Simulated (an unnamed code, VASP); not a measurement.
# One calculation of SnGe5, two programs

INCAR

```
  ALGO = Normal
  EDIFF = 1E-7
  EDIFFG = -0.04
  ENCUT = 600
  GGA = PE
  IBRION = 2
  ISIF = 3
  ISMEAR = 0
  LASPH = True
  LCHARG = False
  LREAL = False
  LWAVE = False
  NELM = 60
  NSW = 90
  PREC = Accurate
  SIGMA = 0.1
```

Contents of KPOINTS:

```
k-points
0
Gamma
  4 4 4
```

Contents of POSCAR:

```
SnGe5
1.0
    0.0000000000      3.8814254600      3.8814254600
    3.8814254600      0.0000000000      3.8814254600
    3.8814254600      3.8814254600      0.0000000000
Sn Ge
1 5
Direct
    0.0000000000      0.0000000000      0.0000000000
    0.7500000000      0.7500000000      0.7500000000
    0.3759736600      0.3759736600      0.8720790100
    0.3759736600      0.8720790100      0.3759736600
    0.3759736600      0.3759736600      0.3759736600
    0.8720790100      0.3759736600      0.3759736600
```

Input for the unnamed code:

```yaml
crystal:
  lattice:
    - [0.0, 3.88142546, 3.88142546]
    - [3.88142546, 0.0, 3.88142546]
    - [3.88142546, 3.88142546, 0.0]
  atoms:
    - { symbol: Sn, position: [0.0, 0.0, 0.0] }
    - { symbol: Ge, position: [0.75, 0.75, 0.75] }
    - { symbol: Ge, position: [0.37597366, 0.37597366, 0.87207901] }
    - { symbol: Ge, position: [0.37597366, 0.87207901, 0.37597366] }
    - { symbol: Ge, position: [0.37597366, 0.37597366, 0.37597366] }
    - { symbol: Ge, position: [0.87207901, 0.37597366, 0.37597366] }
basis:
  ecutwfc: 420
kpoints:
  mp_grid: { grid: [4, 4, 4] }
hamiltonian:
  xc: pbe
scf:
  occupations: { method: gaussian, width: 0.1 }
  lower_state_search: "off"
output:
  forces: true
  stress: true
  eigenvalues: true
relax:
  adjacent_minimum: "off"
  f_tol: 0.04
  max_steps: 70
  cell: { stress_tol: 0.4 }
```

Change from the starting cell: species swapped into the ErCu5 type (F-43m, No. 216).

Alike in both runs: task relaxation of cell and atoms; functional PBE; k mesh 4 × 4 × 4; occupations gaussian, width 0.1 eV; no spin polarisation.

```csv
,VASP,unnamed code
version,VASP 6.6.1,unnamed code
potentials or method,"VASP PAW PBE potentials, release 64 (Sn_d, Ge_d)","scalar-relativistic, plane waves, PAW"
plane-wave cutoff (eV),600,420
valence electrons in the cell,84,84
```

|  | VASP | unnamed code | unnamed code less VASP |
| --- | --- | --- | --- |
| gap on the k mesh at the Fermi level, each at its own relaxed structure (eV) | none | none | - |
| relaxed volume (Å³/atom) | 21.27 | 21.33 | +0.059 |
| relaxed length of the cell vector where the two differ most in proportion (Å) | 5.651 | 5.657 | +0.0052 |

A gap of «none» marks a metal or a gap that the smearing closes.

How long it took:

- unnamed code: 16 s of wall time on 1 thread of an Intel Xeon Platinum 8259CL (Skylake/Cascade Lake), started by `dft run input.yaml --threads 1 --pin off --max-ram 2560MiB --backend cpu --events-out ev --progress --plain --runs-dir out`.

Each time is that of a single run on a shared host, so it is rough. The unnamed code's time covers its whole relaxation, of 4 steps. The unnamed code was a development build. These times show the scale of the cost.
